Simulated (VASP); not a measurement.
# BP in VASP: a series of runs

Runs on BP. Level: PBE. Tasks: single point.

Program: VASP 6.6.1. These are calculated values, not measurements. Logs are shortened: lines on timing, memory, paths and dates and some standing lists are left out, and cuts for length are marked.

**1. The cell of the first run**

The typed cell holds 4 atoms: a = 3.217 Å, b = 3.217 Å, c = 5.566 Å, α = 73.21°, β = 73.20°, γ = 60.00°.

**2. Single point, PBE**

File INCAR:

```
SYSTEM = BP
ALGO = Normal
EDIFF = 1E-6
ENCUT = 520
GGA = PE
ISIF = 2
ISMEAR = 0
LASPH = .True.
LCHARG = .False.
LREAL = .False.
LWAVE = .False.
NBANDS = 16
NELM = 60
PREC = Accurate
SIGMA = 0.1
```

File KPOINTS:

```
k-points
0
Gamma
  6 6 6
  0 0 0
```

File POSCAR:

```
BP
1.0
   -2.2749722245      0.0001023571     -2.2750615783
   -2.2748747413     -2.2751600221      0.0000022579
   -4.5458337189      2.2712880950      2.2708077303
B P
2 2
Direct
    0.4999833455      0.4999721853      0.5000923951
    0.9999692267      0.9999597397      0.0000916639
    0.6250145618      0.6250302617      0.1249076352
    0.1250328658      0.1250378133      0.6249083058
```

Potentials or basis: VASP PAW PBE potentials, release 64 (B, P).

Run with:

```console
> cat potpaw_PBE.64/B/POTCAR potpaw_PBE.64/P/POTCAR > POTCAR
> mpirun -np 1 vasp_std > vasp.out
```

OUTCAR:

```text
SYSTEM = BP
   EDIFF = 1E-6
   ENCUT = 520
   GGA = PE
   ISIF = 2
   ISMEAR = 0
   LASPH = .True.
   LREAL = .False.
   NELM = 60
   PREC = Accurate

 ion  position               nearest neighbor table
   1  0.500  0.500  0.500-   3 1.97   4 1.97   4 1.97   4 1.97
   2  1.000  1.000  0.000-   4 1.97   3 1.97   3 1.97   3 1.97
   3  0.625  0.625  0.125-   1 1.97   2 1.97   2 1.97   2 1.97
   4  0.125  0.125  0.625-   2 1.97   1 1.97   1 1.97   1 1.97

  Warning from LATTYP: Got some problem with cell dimensions!
  Tried to take original basis but could not verify dimensions!
  LATTYP: Found a triclinic cell.
 ALAT       =     5.5659609735
 B/A-ratio  =     1.0000658646
 C/A-ratio  =     0.5780420981
 COS(alpha) =     0.0000341549
 COS(beta)  =     0.2890181789
 COS(gamma) =     0.8329446007

  Lattice vectors:

 A1 = (  -4.5458337189,   2.2712880950,   2.2708077303)
 A2 = (  -2.2709589776,   4.5464481171,   2.2708054724)
 A3 = (  -2.2749722245,   0.0001023571,  -2.2750615783)

Analysis of symmetry for initial positions (statically):
=====================================================================
 Subroutine PRICEL returns:
 Original cell was already a primitive cell.

 Routine SETGRP: Setting up the symmetry group for a
 triclinic supercell.

 Subroutine GETGRP returns: Found  1 space group operations
 (whereof  1 operations were pure point group operations)
 out of a pool of  2 trial point group operations.

The static configuration has the point symmetry C_1 .

Analysis of symmetry for dynamics (positions and initial velocities):
=====================================================================
 Subroutine PRICEL returns:
 Original cell was already a primitive cell.

 Routine SETGRP: Setting up the symmetry group for a
 triclinic supercell.

 Subroutine GETGRP returns: Found  1 space group operations
 (whereof  1 operations were pure point group operations)
 out of a pool of  2 trial point group operations.

The dynamic configuration has the point symmetry C_1 .

 Subroutine INISYM returns: Found  1 space group operations
 (whereof  1 operations are pure point group operations),
 and found     1 'primitive' translations

----------------------------------------------------------------------------------------

                                     Primitive cell

  volume of cell :      47.0389
[... 87 lines left out ...]
   ISPIN  =      1    spin polarized calculation?
   LNONCOLLINEAR =      F non collinear calculations
   LSORBIT =      F    spin-orbit coupling
   LASPH  =      T    aspherical Exc in radial PAW
   ENCUT  =  520.0 eV  38.22 Ry    6.18 a.u.   5.98  5.98 10.35*2*pi/ulx,y,z
   NELM   =     60;   NELMIN=  2; NELMDL= -5     # of ELM steps
   EDIFF  = 0.1E-05   stopping-criterion for ELM
   LREAL  =      F    real-space projection
   EDIFFG = 0.1E-04   stopping-criterion for IOM
   NSW    =      0    number of steps for IOM
   IBRION =     -1    ionic relax: 0-MD 1-quasi-New 2-CG
   NFREE  =      0    steps in history (QN), initial steepest desc. (CG)
   ISIF   =      2    stress and relaxation
   ISYM   =      2    0-nonsym 1-usesym 2-fastsym
   POTIM  = 0.5000    time-step for ionic-motion
   TEBEG  =    0.0;   TEEND  =   0.0 temperature during run
   PSTRESS=    0.0 pullay stress
   NELECT =      16.0000    total number of electrons
   NUPDOWN=      -1.0000    fix difference up-down
   EMIN   =  10.00;   EMAX   =-10.00  energy-range for DOS
   EFERMI =   0.00;   METHOD = LEGACY
   ISMEAR =     0;   SIGMA  =   0.10  broadening in eV -4-tet -1-fermi 0-gaus
   EFERMI_NEDOS =   21; number of points for ismear=-14 and -15
   IALGO  =     38    algorithm
   IMIX   =      4    mixing-type and parameters
     AMIX     =   0.40;   BMIX     =  1.00
     AMIX_MAG =   1.60;   BMIX_MAG =  1.00
  volume/ion in A,a.u.               =      11.76        79.36
  Fermi-wavevector in a.u.,A,eV,Ry     =   1.142779  2.159540 17.768460  1.305945
  Thomas-Fermi vector in A             =   2.279476
   LORBIT       =      0    0 simple, 1 ext, 2 COOP (PROOUT), +10 PAW based schemes
   GGA     = PE    functional components
   LHFCALC =     F    Hartree Fock is set to
   AEXX    =    0.0000 exact exchange contribution
   IVDW    =     0    specifies the selected vdW correction
   LEPSILON=     F    determine dielectric tensor
   LRPA    =     F    only Hartree local field effects (RPA)
 non-spin polarized calculation
 Gauss-broadening in eV      SIGMA  =   0.10
  energy-cutoff  :      520.00
  volume of cell :       47.04
 maximum number of plane-waves:      1282
   NGX = 11   NGY = 11   NGZ = 21

 number of electron      16.0000002 magnetization

 Free energy of the ion-electron system (eV)
  ---------------------------------------------------
  ext. energy  EPLUGINS =         0.00000000
  ---------------------------------------------------
  free energy    TOTEN  =       -25.84517172 eV

  energy without entropy =      -25.84517172  energy(sigma->0) =      -25.84517172

 E-fermi :   7.8051     XC(G=0): -10.8772

 val. band max:        7.3683335278   @ k =   0.0000   0.0000   0.0000
 cond. band min:       8.7000174883   @ k =   0.5000   0.5000  -0.0000
 fundamental gap:      1.3316839605
 Fermi energy:         7.8051172960

 k-point     1 :       0.0000    0.0000    0.0000
  band No.  band energies     occupation
      1      -8.0449      2.00000
      2      -4.7365      2.00000
      3      -1.6263      2.00000
      4       5.5967      2.00000
      5       5.5981      2.00000
      6       7.3511      2.00000
[... 433 lines left out ...]
      3      -0.9408      2.00000
      4      -0.1724      2.00000
      5       2.2212      2.00000
      6       3.6840      2.00000
[... 8 lines left out ...]
     15      17.3145      0.00000
     16      17.5301      0.00000

 [... further k-points ...]
[... 5 lines left out ...]
  --------------------------------------------------------------------------------------
  -------------------------------------------------------------------------------------
  Total       -0.0338830     -0.0440427     -0.0365279     -0.0063470      0.0111751     -0.0113800
  in kB       -1.1540767     -1.5001250     -1.2441639     -0.2161828      0.3806309     -0.3876104
  external PRESSURE =      -1.2994552 kB  Pullay stress =       0.0000000 kB

 VOLUME and BASIS-vectors are now :
 -----------------------------------------------------------------------------
  energy-cutoff  :      520.00
  volume of cell :       47.04
      direct lattice vectors                 reciprocal lattice vectors
    -2.274972224  0.000102357 -2.275061578    -0.109833689  0.109819590 -0.329714226
    -2.274874741 -2.275160022  0.000002258    -0.109857002 -0.329686187  0.109837854
    -4.545833719  2.271288095  2.270807730    -0.110039328  0.110025640  0.110039957

 POSITION                                       TOTAL-FORCE (eV/Angst)
 -----------------------------------------------------------------------------------
     -4.54816     -0.00161     -0.00188         0.000393     -0.000113     -0.000038
     -4.55010     -2.27476     -2.27478         0.000123     -0.000325      0.000045
     -3.41157     -1.13828     -1.13830        -0.000409      0.000290     -0.000141
     -3.40962      1.13488      1.13459        -0.000107      0.000148      0.000135
 -----------------------------------------------------------------------------------
    total drift:                               -0.000008     -0.000008     -0.000008

  FREE ENERGIE OF THE ION-ELECTRON SYSTEM (eV)
  ---------------------------------------------------
  free  energy   TOTEN  =       -25.8451717177 eV

  energy  without entropy=      -25.8451717177  energy(sigma->0) =      -25.84517172
```

It took 22 s on 1 thread of Intel Xeon 6975P-C (Granite Rapids), shared host; peak memory 0.19 GiB.

What came out:

```yaml
Free_energy: -25.8452 eV
Pressure: -0.1 GPa
Band_gap_on_the_k_mesh: 1.33 eV
```

A k mesh can miss the band edges.

**3. Single point, PBE**

File INCAR:

```
  ALGO = Normal
  EDIFF = 1E-7
  ENCUT = 520
  GGA = PE
  ISIF = 2
  ISMEAR = 0
  LASPH = T
  LCHARG = T
  LELF = T
  LREAL = F
  LVHAR = T
  LWAVE = F
  NBANDS = 11
  NELM = 60
  PREC = Accurate
  SIGMA = 0.1
```

File KPOINTS:

```
k-points
0
Gamma
  6 6 6
```

File POSCAR:

```
BP
1.0
    0.0000000000      2.2690000500      2.2690000500
    2.2690000500      0.0000000000      2.2690000500
    2.2690000500      2.2690000500      0.0000000000
B P
1 1
Direct
    0.0000000000      0.0000000000      0.0000000000
    0.2500000000      0.2500000000      0.2500000000
```

Potentials or basis: VASP PAW PBE potentials, release 64 (B, P).

Run with:

```console
> cat potpaw_PBE.64/B/POTCAR potpaw_PBE.64/P/POTCAR > POTCAR
> mpirun -np 1 vasp_std > vasp.out
```

Wall time 3.3 s (1 thread of Intel Xeon Platinum 8375C at 2.90GHz (Ice Lake), shared host); peak memory 0.13 GiB.

The run converged. Its results:

```yaml
Free_energy: -12.9133 eV
Pressure: 1.0 GPa
Band_gap_on_the_k_mesh: 1.33 eV, indirect (least direct gap 3.40 eV)
```

Levels at points of the mesh, in eV from the valence-band top:
```tsv
k point	band 1	band 2	band 3	band 4	band 5	band 6	band 7	band 8
(0.00, 0.00, 0.00)	-15.46	0.00	0.00	0.00	3.40	3.40	3.40	7.37
(0.50, 0.00, 0.00)	-12.14	-9.04	-1.76	-1.76	3.78	4.71	4.71	10.12
(0.50, 0.50, 0.00)	-10.61	-8.58	-4.12	-4.12	1.33	1.66	12.12	12.12
```

A k mesh can miss the band edges. As with any semilocal functional, this PBE gap is likely too small.
